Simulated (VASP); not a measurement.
# TaH (I-4m2) in VASP: notebook

The runs below take TaH through single point, relaxation of cell and atoms, with PBE.

Program: VASP 6.6.1. These are calculated values, not measurements. Logs are shortened: lines on timing, memory, paths and dates and some standing lists are left out, and cuts for length are marked.

## Step 1: The cell of the first run

Symmetry: I-4m2, No. 119, tetragonal system. Conventional cell: a = 3.435 Å, b = 3.435 Å, c = 3.530 Å, α = 90.00°, β = 90.00°, γ = 90.00°. Within 2.6 Å of Ta (site symmetry -4m2) lie 4 H at 1.93 Å. H (site symmetry -4m2) has 4 Ta at 1.93 Å within 2.6 Å.

## Step 2: Single point, PBE

Contents of INCAR:

```
SYSTEM = TaH
PREC = Accurate
ENCUT = 520
EDIFF = 1E-6
ISMEAR = 0
SIGMA = 0.2
LREAL = .FALSE.
LASPH = .TRUE.
NELM = 60
ALGO = Normal
ISIF = 2
LWAVE = .FALSE.
LCHARG = .FALSE.
GGA = PE
NBANDS = 13
```

Contents of KPOINTS:

```
Automatic mesh
0
G
  8 8 8
  0 0 0
```

Contents of POSCAR:

```
TaH
1.0
   -1.7172898423      1.7172898423      1.7647993527
    1.7172898423     -1.7172898423      1.7647993527
    1.7172898423      1.7172898423     -1.7647993527
Ta H
1 1
Direct
    0.0000000000      0.0000000000      0.0000000000
    0.2500000000      0.7500000000      0.5000000000
```

Potentials or basis: VASP PAW PBE potentials, release 64 (Ta_pv, H).

Started as:

```console
cat potpaw_PBE.64/Ta_pv/POTCAR potpaw_PBE.64/H/POTCAR > POTCAR
mpirun -np 1 vasp_std > vasp.out
```

OUTCAR:

```text
SYSTEM = TaH
   PREC = Accurate
   ENCUT = 520
   EDIFF = 1E-6
   ISMEAR = 0
   LREAL = .FALSE.
   LASPH = .TRUE.
   NELM = 60
   ISIF = 2
   GGA = PE

 ion  position               nearest neighbor table
   1  0.000  0.000  0.000-   2 1.93   2 1.93   2 1.93   2 1.93
   2  0.250  0.750  0.500-   1 1.93   1 1.93   1 1.93   1 1.93

  LATTYP: Found a body centered tetragonal cell.
 ALAT       =     3.4345796846
 C/A-ratio  =     1.0276654000

  Lattice vectors:

 A1 = (  -1.7172898423,   1.7172898423,   1.7647993527)
 A2 = (   1.7172898423,  -1.7172898423,   1.7647993527)
 A3 = (   1.7172898423,   1.7172898423,  -1.7647993527)

Analysis of symmetry for initial positions (statically):
=====================================================================
 Subroutine PRICEL returns:
 Original cell was already a primitive cell.

 Routine SETGRP: Setting up the symmetry group for a
 body centered tetragonal supercell.

 Subroutine GETGRP returns: Found  8 space group operations
 (whereof  8 operations were pure point group operations)
 out of a pool of 16 trial point group operations.

The static configuration has the point symmetry D_2d.

Analysis of symmetry for dynamics (positions and initial velocities):
=====================================================================
 Subroutine PRICEL returns:
 Original cell was already a primitive cell.

 Routine SETGRP: Setting up the symmetry group for a
 body centered tetragonal supercell.

 Subroutine GETGRP returns: Found  8 space group operations
 (whereof  8 operations were pure point group operations)
 out of a pool of 16 trial point group operations.

The dynamic configuration has the point symmetry D_2d.

 Subroutine INISYM returns: Found  8 space group operations
 (whereof  8 operations are pure point group operations),
 and found     1 'primitive' translations

----------------------------------------------------------------------------------------

                                     Primitive cell

  volume of cell :      20.8182

  direct lattice vectors                    reciprocal lattice vectors
    -1.717289842  1.717289842  1.764799353     0.000000000  0.291156442  0.283318327
     1.717289842 -1.717289842  1.764799353     0.291156442  0.000000000  0.283318327
     1.717289842  1.717289842 -1.764799353     0.291156442  0.291156442  0.000000000

  length of vectors
     3.002113516  3.002113516  3.002113516     0.406252813  0.406252813  0.411757389

  position of ions in fractional coordinates (direct lattice)
     0.000000000  0.000000000  0.000000000
     0.250000000  0.750000000  0.500000000

[... 82 lines left out ...]
   ISIF   =      2    stress and relaxation
   ISYM   =      2    0-nonsym 1-usesym 2-fastsym
   POTIM  = 0.5000    time-step for ionic-motion
   TEBEG  =    0.0;   TEEND  =   0.0 temperature during run
   PSTRESS=    0.0 pullay stress
   NELECT =      12.0000    total number of electrons
   NUPDOWN=      -1.0000    fix difference up-down
   EMIN   =  10.00;   EMAX   =-10.00  energy-range for DOS
   EFERMI =   0.00;   METHOD = LEGACY
   ISMEAR =     0;   SIGMA  =   0.20  broadening in eV -4-tet -1-fermi 0-gaus
   EFERMI_NEDOS =   21; number of points for ismear=-14 and -15
   IALGO  =     38    algorithm
   IMIX   =      4    mixing-type and parameters
     AMIX     =   0.40;   BMIX     =  1.00
     AMIX_MAG =   1.60;   BMIX_MAG =  1.00
  volume/ion in A,a.u.               =      10.41        70.24
  Fermi-wavevector in a.u.,A,eV,Ry     =   1.362452  2.574660 25.256144  1.856274
  Thomas-Fermi vector in A             =   2.488940
   LORBIT       =      0    0 simple, 1 ext, 2 COOP (PROOUT), +10 PAW based schemes
   GGA     = PE    functional components
   LHFCALC =     F    Hartree Fock is set to
   AEXX    =    0.0000 exact exchange contribution
   IVDW    =     0    specifies the selected vdW correction
   LEPSILON=     F    determine dielectric tensor
   LRPA    =     F    only Hartree local field effects (RPA)
 non-spin polarized calculation
 Gauss-broadening in eV      SIGMA  =   0.20
  energy-cutoff  :      520.00
  volume of cell :       20.82
 maximum number of plane-waves:       572
 NGX is ok and might be reduce to    24
   NGX = 11   NGY = 11   NGZ = 11

 number of electron      12.0000001 magnetization

 Free energy of the ion-electron system (eV)
  ---------------------------------------------------
  ext. energy  EPLUGINS =         0.00000000
  ---------------------------------------------------
  free energy    TOTEN  =       -15.50333654 eV

  energy without entropy =      -15.49108329  energy(sigma->0) =      -15.49720991

 E-fermi :   5.9124     XC(G=0): -12.3633

 val. band max:        5.8622589439   @ k =  -0.2500  -0.2500   0.2500
 cond. band min:       5.9192704086   @ k =  -0.2500   0.3750   0.2500
 fundamental gap:      0.0570114648
 Fermi energy:         5.9123775320

 k-point     1 :       0.0000    0.0000    0.0000
  band No.  band energies     occupation
      1     -28.4232      2.00000
      2     -28.4232      2.00000
      3     -28.3847      2.00000
      4      -5.1061      2.00000
      5       5.2739      1.99999
      6       5.2739      1.99999
      7       5.8129      1.51822
      8       7.6747      0.00000
      9       7.8876      0.00000
     10      12.0014      0.00000
     11      18.7492      0.00000
     12      18.7492      0.00000
     13      19.5810      0.00000
[... 354 lines left out ...]
  band No.  band energies     occupation
      1     -29.0788      2.00000
      2     -28.7506      2.00000
      3     -28.5141      2.00000
      4      -1.5352      2.00000
      5       3.2252      2.00000
      6       4.0224      2.00000
      7       8.3298      0.00000
      8       9.0992      0.00000
      9      12.1504      0.00000
     10      12.4501      0.00000
     11      14.3947      0.00000
     12      17.2149      0.00000
     13      19.5848      0.00000

 [... further k-points ...]
[... 5 lines left out ...]
  --------------------------------------------------------------------------------------
  -------------------------------------------------------------------------------------
  Total        0.0048375      0.0048375     -0.0642064      0.0000000      0.0000000     -0.0000000
  in kB        0.3722998      0.3722998     -4.9413618      0.0000000      0.0000000     -0.0000000
  external PRESSURE =      -1.3989207 kB  Pullay stress =       0.0000000 kB

 VOLUME and BASIS-vectors are now :
 -----------------------------------------------------------------------------
  energy-cutoff  :      520.00
  volume of cell :       20.82
      direct lattice vectors                 reciprocal lattice vectors
    -1.717289842  1.717289842  1.764799353     0.000000000  0.291156442  0.283318327
     1.717289842 -1.717289842  1.764799353     0.291156442  0.000000000  0.283318327
     1.717289842  1.717289842 -1.764799353     0.291156442  0.291156442  0.000000000

 POSITION                                       TOTAL-FORCE (eV/Angst)
 -----------------------------------------------------------------------------------
      0.00000      0.00000      0.00000         0.000000      0.000000     -0.000000
      1.71729     -0.00000      0.88240        -0.000000     -0.000000      0.000000
 -----------------------------------------------------------------------------------
    total drift:                               -0.000000      0.000000      0.000000

  FREE ENERGIE OF THE ION-ELECTRON SYSTEM (eV)
  ---------------------------------------------------
  free  energy   TOTEN  =       -15.5033365380 eV

  energy  without entropy=      -15.4910832853  energy(sigma->0) =      -15.49720991
```

OSZICAR:

```text
N       E                     dE             d eps       ncg     rms          rms(c)
DAV:   1     0.657944410889E+02    0.65794E+02   -0.66919E+03  1534   0.919E+02
DAV:   2    -0.151626261360E+02   -0.80957E+02   -0.78790E+02  1764   0.253E+02
DAV:   3    -0.164716312398E+02   -0.13090E+01   -0.13037E+01  1869   0.301E+01
DAV:   4    -0.164751311273E+02   -0.34999E-02   -0.34996E-02  1704   0.177E+00
DAV:   5    -0.164751456114E+02   -0.14484E-04   -0.14484E-04  1946   0.103E-01    0.164E+01
DAV:   6    -0.156691578646E+02    0.80599E+00   -0.62101E-01  1909   0.830E+00    0.744E+00
DAV:   7    -0.155051996280E+02    0.16396E+00   -0.52280E-01  1689   0.631E+00    0.602E-01
DAV:   8    -0.155042577533E+02    0.94187E-03   -0.29631E-02  1789   0.158E+00    0.502E-01
DAV:   9    -0.155033441913E+02    0.91356E-03   -0.25794E-03  1804   0.523E-01    0.488E-02
DAV:  10    -0.155033381427E+02    0.60486E-05   -0.68671E-05  1684   0.745E-02    0.151E-02
DAV:  11    -0.155033365682E+02    0.15745E-05   -0.37320E-06  1824   0.147E-02    0.283E-03
DAV:  12    -0.155033365380E+02    0.30213E-07   -0.19318E-07   867   0.353E-03
   1 F= -.15503337E+02 E0= -.15497210E+02  d E =-.122533E-01
```

stdout:

```text
POSCAR found type information on POSCAR TaH
 POSCAR found :  2 types and       2 ions
 scaLAPACK will be used
 LDA part: xc-table for (Slater+PW92), standard interpolation
 POSCAR, INCAR and KPOINTS ok, starting setup
 FFT: planning ... GRIDC
 FFT: planning ... GRID_SOFT
 FFT: planning ... GRID
 WAVECAR not read
 entering main loop
```

Wall time 8.6 s (1 thread of AMD EPYC 9R45 (Zen 5), shared host); peak memory 0.11 GiB.

What came out:

| Property | Result |
| --- | --- |
| Free energy | -15.5033 eV |
| Pressure | -0.1 GPa |
| Band gap on the k mesh | zero (bands 6 and 7 overlap by 3.48 eV) |

Stress tensor (GPa, compression positive):
```
 0.04  0.00  0.00
 0.00  0.04  0.00
 0.00  0.00 -0.49
```

Levels at points of the mesh, in eV from the Fermi level:
```
           k point  band 4  band 5  band 6  band 7  band 8  band 9
(0.00, 0.00, 0.00)  -11.02   -0.64   -0.64   -0.10    1.76    1.98
(0.50, 0.00, 0.00)   -8.15   -2.30   -1.67    1.88    3.11    5.55
(0.50, 0.50, 0.00)   -6.54   -5.00   -1.33    2.54    2.97    5.61
(0.50, 0.50, 0.50)   -8.02   -4.29    2.83    4.63    4.63    4.81
```

Caveat: spin-orbit coupling is left out, which moves the levels of the heavy elements.

## Step 3: Relaxation of cell and atoms, PBE

This run uses another cell than the first one, of 10.53 Å³/atom.

Contents of INCAR:

```
PREC = Accurate ; ENCUT = 600
EDIFF = 1E-6 ; ISMEAR = 0
SIGMA = 0.2 ; LREAL = F
LASPH = T ; NELM = 80
ALGO = Normal ; ISIF = 3
LWAVE = F ; LCHARG = F
GGA = PE ; IBRION = 2
NSW = 36 ; EDIFFG = -0.08
```

Contents of KPOINTS:

```
Automatic mesh
0
Gamma
  8 8 8
```

Contents of POSCAR:

```
TaH
1.0
   -1.7330142900      1.7330142900      1.7530491400
    1.7330142900     -1.7330142900      1.7530491400
    1.7330142900      1.7330142900     -1.7530491400
Ta H
1 1
Direct
    0.0000000000      0.0000000000      0.0000000000
    0.2500000000      0.7500000000      0.5000000000
```

Potentials or basis: VASP PAW PBE potentials, release 64 (Ta_pv, H).

Started as:

```console
cat potpaw_PBE.64/Ta_pv/POTCAR potpaw_PBE.64/H/POTCAR > POTCAR
mpirun -np 1 vasp_std > vasp.out
```

Run time: 14 s. Hardware: 1 thread of AMD EPYC 9R45 (Zen 5), shared host; peak memory 0.13 GiB.

It converged, with:

* Free energy: -15.5043 eV
* Relaxed volume: 10.38 Å³/atom
* Relaxed cell: a = 2.999 Å, b = 2.999 Å, c = 2.999 Å, α = 109.88°, β = 109.88°, γ = 108.67°
* Space group after relaxing (to 0.1 Å): I-4m2 (No. 119)
* Energy gained by relaxing: 1.4 meV/atom
* Ionic steps: 3
* Pressure after relaxing: 0.2 GPa
* Band gap on the k mesh: zero (bands 6 and 7 overlap by 3.64 eV)

Stress tensor (GPa, compression positive):
```
-0.17  0.00  0.00
 0.00 -0.17  0.00
 0.00  0.00  0.88
```

Step by step:
```csv
step,energy change (eV),largest force (eV/Å),pressure (GPa),volume (Å³)
1,0.0000,0.0000,-2.71,21.06
2,-0.0007,0.0000,2.78,20.52
3,-0.0028,0.0000,0.18,20.77
```

Final structure:
```cif
data_structure
_symmetry_space_group_name_H-M 'P 1'
_symmetry_Int_Tables_number 1
_cell_length_a 2.9993
_cell_length_b 2.9993
_cell_length_c 2.9993
_cell_angle_alpha 109.875
_cell_angle_beta 109.875
_cell_angle_gamma 108.666
_cell_volume 20.77
loop_
_atom_site_label
_atom_site_type_symbol
_atom_site_fract_x
_atom_site_fract_y
_atom_site_fract_z
_atom_site_occupancy
Ta1 Ta 0.00000 0.00000 0.00000 1
H1 H 0.25000 0.75000 0.50000 1
```

Levels at points of the mesh, in eV from the Fermi level:
| k point | band 2 | band 3 | band 4 | band 5 | band 6 | band 7 | band 8 | band 9 | band 10 |
| --- | --- | --- | --- | --- | --- | --- | --- | --- | --- |
| (0.00, 0.00, 0.00) | -34.31 | -34.27 | -11.01 | -0.58 | -0.58 | -0.17 | 1.88 | 1.91 | 6.21 |
| (0.50, 0.00, 0.00) | -34.56 | -34.29 | -8.13 | -2.34 | -1.65 | 1.97 | 3.16 | 5.61 | 6.80 |
| (0.50, 0.50, 0.00) | -34.53 | -34.32 | -6.48 | -5.01 | -1.31 | 2.44 | 2.94 | 5.63 | 8.55 |
| (0.50, 0.50, 0.50) | -34.85 | -34.85 | -8.03 | -4.26 | 3.01 | 4.65 | 4.65 | 4.87 | 6.06 |

Caveat: spin-orbit coupling is left out, which moves the levels of the heavy elements.

## Step 4: Single point, PBE

Contents of INCAR:

```
ALGO = Normal
EDIFF = 1E-7
ENCUT = 520
GGA = PE
ISIF = 2
ISMEAR = 0
LASPH = True
LCHARG = True
LELF = True
LREAL = False
LVHAR = True
LWAVE = False
NBANDS = 34
NELM = 80
PREC = Accurate
SIGMA = 0.2
```

Contents of KPOINTS:

```
k-points
0
Gamma
  8 4 4
```

Contents of POSCAR:

```
TaH
1.0
    1.7193970903     -1.7193970903     -1.7541551231
   -5.1581912709     -1.7193970903     -1.7541551231
    1.7193970903      5.1581912709     -1.7541551231
Ta H
4 4
Direct
    0.5000000000      0.5000000000      1.0000000000
    0.0000000000      0.5000000000      0.5000000000
    0.5000000000      1.0000000000      0.5000000000
    1.0000000000      0.0000000000      0.0000000000
    1.0000000000      0.6250000000      0.8750000000
    0.5000000000      0.6250000000      0.3750000000
    0.0000000000      0.1250000000      0.3750000000
    0.5000000000      0.1250000000      0.8750000000
```

Started as:

```console
cat potpaw_PBE.64/Ta_pv/POTCAR potpaw_PBE.64/H/POTCAR > POTCAR
mpirun -np 1 vasp_std > vasp.out
```

It took 71 s on 1 thread of AMD EPYC 9R45 (Zen 5), shared host; peak memory 0.22 GiB.

It converged, with:

- Free energy: -62.0020 eV
- Pressure: 0.4 GPa
- Band gap on the k mesh: zero (bands 24 and 25 overlap by 2.14 eV)

Forces on the atoms (eV/Å):
```
Ta  -0.002 -0.002  0.000
Ta  -0.002 -0.002  0.000
Ta  -0.002 -0.002  0.000
Ta  -0.002 -0.002  0.000
H    0.002  0.002  0.000
H    0.002  0.002  0.000
H    0.002  0.002  0.000
H    0.002  0.002  0.000
```

Stress tensor (GPa, compression positive):
```
 0.43 -0.18 -0.10
-0.18  0.43  0.10
-0.10  0.10  0.30
```

Levels at points of the mesh, in eV from the Fermi level:
```
           k point  band 20  band 21  band 22  band 23  band 24  band 25  band 26  band 27  band 28  band 29
(0.00, 0.00, 0.00)    -1.67    -1.67    -1.34    -0.62    -0.62    -0.16     1.82     1.93     1.93     1.93
(0.50, 0.00, 0.00)    -3.13    -1.79    -1.79    -0.76    -0.76     0.17     0.17     1.75     1.75     2.94
(0.00, 0.50, 0.00)    -2.19    -1.97    -1.97    -1.50    -1.50     1.45     1.45     1.81     1.81     1.91
(0.50, 0.50, 0.00)    -3.09    -1.97    -1.97    -0.27    -0.27    -0.13    -0.13     1.91     1.91     2.93
(0.00, 0.50, 0.50)    -2.98    -1.79    -1.79    -1.13    -1.13     1.58     1.58     1.75     1.75     2.10
(0.50, 0.50, 0.50)    -2.34    -1.67    -1.67    -1.34     1.92     1.92     2.47     2.93     2.95     3.13
```

Caveat: spin-orbit coupling is left out, which moves the levels of the heavy elements.

## Step 5: The runs side by side

```csv
task,cell,k mesh,cutoff (eV),gap on the mesh (eV),pressure (GPa)
single point,"a = 3.002 Å, angles 110.2, 110.2, 108.0°, 2 atoms, atomic positions A",8 × 8 × 8,520,none,-0.1
relaxation of cell and atoms,"relaxed from a = 3.013 Å, angles 109.8, 109.8, 108.8°, 2 atoms, atomic positions A",8 × 8 × 8,600,none,0.2
single point,"a = 2.998, b = 5.713, c = 5.713 Å, angles 116.7, 99.5, 99.5°, 8 atoms, atomic positions B",8 × 4 × 4,520,none,0.4
```

Alike in all rows: level PBE; potentials or basis VASP PAW PBE potentials, release 64 (Ta_pv, H); no spin polarisation; smearing gaussian 0.2 eV.

Caveats: spin-orbit coupling is left out, which moves the levels of the heavy elements.

Absolute energies hang on the potentials; compare differences alone.

The gap in the log of VASP goes by the Fermi energy; the results here count the filled bands.